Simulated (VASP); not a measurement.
# RbBa3 (Fm-3m) in VASP: further runs, part 2 of 2

VASP 6.6.1. Earlier steps stand in the parts before.

## Step 3: Single point, LDA

This run uses another cell than the first one, of 67.69 Å³/atom.

The input, INCAR:

```
SYSTEM = RbBa3
PREC = Accurate ; ENCUT = 500
EDIFF = 1E-6 ; ISMEAR = -1
SIGMA = 0.05 ; LREAL = .FALSE.
LASPH = .TRUE. ; NELM = 120
ALGO = Normal ; ISIF = 2
LWAVE = .FALSE. ; LCHARG = .FALSE.
NBANDS = 28 ; GGA_COMPAT = .FALSE.
```

The input, KPOINTS:

```
regular mesh
0
G
  4 4 4
  0 0 0
```

The input, POSCAR:

```
RbBa3
1.0
    0.0000000000      5.1346847389      5.1346847389
    5.1346847389      0.0000000000      5.1346847389
    5.1346847389      5.1346847389      0.0000000000
Rb Ba
1 3
Direct
    0.0000000000      0.0000000000      0.0000000000
    0.2500000000      0.2500000000      0.2500000000
    0.7500000000      0.7500000000      0.7500000000
    0.5000000000      0.5000000000      0.5000000000
```

Potentials or basis: VASP PAW LDA potentials, release 64 (Rb_sv, Ba_sv).

Command:

```console
$ cat potpaw_LDA.64/Rb_sv/POTCAR potpaw_LDA.64/Ba_sv/POTCAR > POTCAR
$ mpirun -np 1 vasp_std > vasp.out
```

OUTCAR:

```text
SYSTEM = RbBa3
   PREC = Accurate
   ENCUT = 500
   EDIFF = 1E-6
   ISMEAR = -1
   LREAL = .FALSE.
   LASPH = .TRUE.
   NELM = 120
   ISIF = 2

 ion  position               nearest neighbor table
   1  0.000  0.000  0.000-   3 4.45   3 4.45   3 4.45   2 4.45   3 4.45   2 4.45   2 4.45   2 4.45
                             4 5.13   4 5.13   4 5.13   4 5.13   4 5.13   4 5.13
   2  0.250  0.250  0.250-   1 4.45   1 4.45   1 4.45   1 4.45   4 4.45   4 4.45   4 4.45   4 4.45

   3  0.750  0.750  0.750-   4 4.45   4 4.45   4 4.45   1 4.45   4 4.45   1 4.45   1 4.45   1 4.45

   4  0.500  0.500  0.500-   2 4.45   2 4.45   2 4.45   2 4.45   3 4.45   3 4.45   3 4.45   3 4.45
                             1 5.13   1 5.13   1 5.13   1 5.13   1 5.13   1 5.13

  LATTYP: Found a face centered cubic cell.
 ALAT       =    10.2693694778

  Lattice vectors:

 A1 = (   0.0000000000,   5.1346847389,   5.1346847389)
 A2 = (   5.1346847389,   0.0000000000,   5.1346847389)
 A3 = (   5.1346847389,   5.1346847389,   0.0000000000)

Analysis of symmetry for initial positions (statically):
=====================================================================
 Subroutine PRICEL returns:
 Original cell was already a primitive cell.

 Routine SETGRP: Setting up the symmetry group for a
 face centered cubic supercell.

 Subroutine GETGRP returns: Found 48 space group operations
 (whereof 48 operations were pure point group operations)
 out of a pool of 48 trial point group operations.

The static configuration has the point symmetry O_h .

Analysis of symmetry for dynamics (positions and initial velocities):
=====================================================================
 Subroutine PRICEL returns:
 Original cell was already a primitive cell.

 Routine SETGRP: Setting up the symmetry group for a
 face centered cubic supercell.
[... 107 lines left out ...]
   ISMEAR =    -1;   SIGMA  =   0.05  broadening in eV -4-tet -1-fermi 0-gaus
   EFERMI_NEDOS =   21; number of points for ismear=-14 and -15
   IALGO  =     38    algorithm
   IMIX   =      4    mixing-type and parameters
     AMIX     =   0.40;   BMIX     =  1.00
     AMIX_MAG =   1.60;   BMIX_MAG =  1.00
  volume/ion in A,a.u.               =      67.69       456.78
  Fermi-wavevector in a.u.,A,eV,Ry     =   0.858169  1.621703 10.020054  0.736453
  Thomas-Fermi vector in A             =   1.975332
   LORBIT       =      0    0 simple, 1 ext, 2 COOP (PROOUT), +10 PAW based schemes
   GGA     = CA    functional components
   LHFCALC =     F    Hartree Fock is set to
   AEXX    =    0.0000 exact exchange contribution
   IVDW    =     0    specifies the selected vdW correction
   LEPSILON=     F    determine dielectric tensor
   LRPA    =     F    only Hartree local field effects (RPA)
 non-spin polarized calculation
  energy-cutoff  :      500.00
  volume of cell :      270.75
 maximum number of plane-waves:      6918
 NGX is ok and might be reduce to    54

 number of electron      38.9999997 magnetization

 Free energy of the ion-electron system (eV)
  ---------------------------------------------------
  ext. energy  EPLUGINS =         0.00000000
  ---------------------------------------------------
  free energy    TOTEN  =        -7.14940525 eV

  energy without entropy =       -7.08703206  energy(sigma->0) =       -7.11821865

 E-fermi :   0.9473     XC(G=0):  -7.1788

 val. band max:        0.9439765772   @ k =   0.2500   0.2500   0.0000
 cond. band min:       0.9525017473   @ k =   0.2500   0.0000   0.0000
 fundamental gap:      0.0085251701
 Fermi energy:         0.9473468854

 k-point     1 :       0.0000    0.0000    0.0000
  band No.  band energies     occupation
      1     -28.1767      2.00000
      2     -28.1677      2.00000
      3     -28.0444      2.00000
      4     -26.8737      2.00000
      5     -13.3804      2.00000
      6     -13.3804      2.00000
[... 237 lines left out ...]
     27       2.2224      0.00000
     28       2.7834      0.00000

------------------------ aborting loop because EDIFF is reached ----------------------------------------

  FORCE on cell =-STRESS in cart. coord.  units (eV):
  Direction    XX          YY          ZZ          XY          YZ          ZX
  --------------------------------------------------------------------------------------
  -------------------------------------------------------------------------------------
  Total       -1.3949626     -1.3949626     -1.3949626      0.0000000      0.0000000     -0.0000000
  in kB       -8.2547094     -8.2547094     -8.2547094      0.0000000      0.0000000     -0.0000000
  external PRESSURE =      -8.2547094 kB  Pullay stress =       0.0000000 kB

 VOLUME and BASIS-vectors are now :
 -----------------------------------------------------------------------------
  energy-cutoff  :      500.00
  volume of cell :      270.75
      direct lattice vectors                 reciprocal lattice vectors
     0.000000000  5.134684739  5.134684739    -0.097376962  0.097376962  0.097376962
     5.134684739  0.000000000  5.134684739     0.097376962 -0.097376962  0.097376962
     5.134684739  5.134684739  0.000000000     0.097376962  0.097376962 -0.097376962

 POSITION                                       TOTAL-FORCE (eV/Angst)
 -----------------------------------------------------------------------------------
      0.00000      0.00000      0.00000         0.000000      0.000000      0.000000
      2.56734      2.56734      2.56734         0.000000     -0.000000     -0.000000
      7.70203      7.70203      7.70203        -0.000000     -0.000000      0.000000
      5.13468      5.13468      5.13468         0.000000      0.000000      0.000000
 -----------------------------------------------------------------------------------
    total drift:                                0.000000      0.000000     -0.000000

  FREE ENERGIE OF THE ION-ELECTRON SYSTEM (eV)
  ---------------------------------------------------
  free  energy   TOTEN  =        -7.1494052479 eV

  energy  without entropy=       -7.0870320552  energy(sigma->0) =       -7.11821865
```

OSZICAR:

```text
N       E                     dE             d eps       ncg     rms          rms(c)
DAV:   1     0.291422161394E+03    0.29142E+03   -0.14868E+04   448   0.108E+03
DAV:   2     0.160623384888E+02   -0.27536E+03   -0.27074E+03   656   0.218E+02
DAV:   3    -0.635518348692E+01   -0.22418E+02   -0.22149E+02   616   0.662E+01
DAV:   4    -0.717470559209E+01   -0.81952E+00   -0.81422E+00   688   0.986E+00
DAV:   5    -0.719326519404E+01   -0.18560E-01   -0.18507E-01   588   0.134E+00    0.307E+00
DAV:   6    -0.716137279935E+01    0.31892E-01   -0.50045E-02   616   0.929E-01    0.189E+00
DAV:   7    -0.714925314848E+01    0.12120E-01   -0.77292E-02   576   0.109E+00    0.261E-01
DAV:   8    -0.714938658563E+01   -0.13344E-03   -0.81950E-03   620   0.336E-01    0.578E-02
DAV:   9    -0.714940898887E+01   -0.22403E-04   -0.20247E-04   612   0.561E-02    0.318E-02
DAV:  10    -0.714940491006E+01    0.40788E-05   -0.28259E-05   568   0.285E-02    0.826E-03
DAV:  11    -0.714940524791E+01   -0.33785E-06   -0.24758E-06   436   0.582E-03
   1 F= -.71494052E+01 E0= -.71182187E+01  d E =-.623732E-01
```

Wall time 55 s (1 thread of Intel Xeon (Emerald Rapids), shared host); peak memory 0.31 GiB.

What came out:

| Property | Result |
| --- | --- |
| Free energy | -7.1494 eV |
| Pressure | -0.8 GPa |
| Band gap on the k mesh | zero (an odd number of electrons rules out a gap without spin polarisation) |

Caveat: spin-orbit coupling is left out, which moves the levels of the heavy elements.
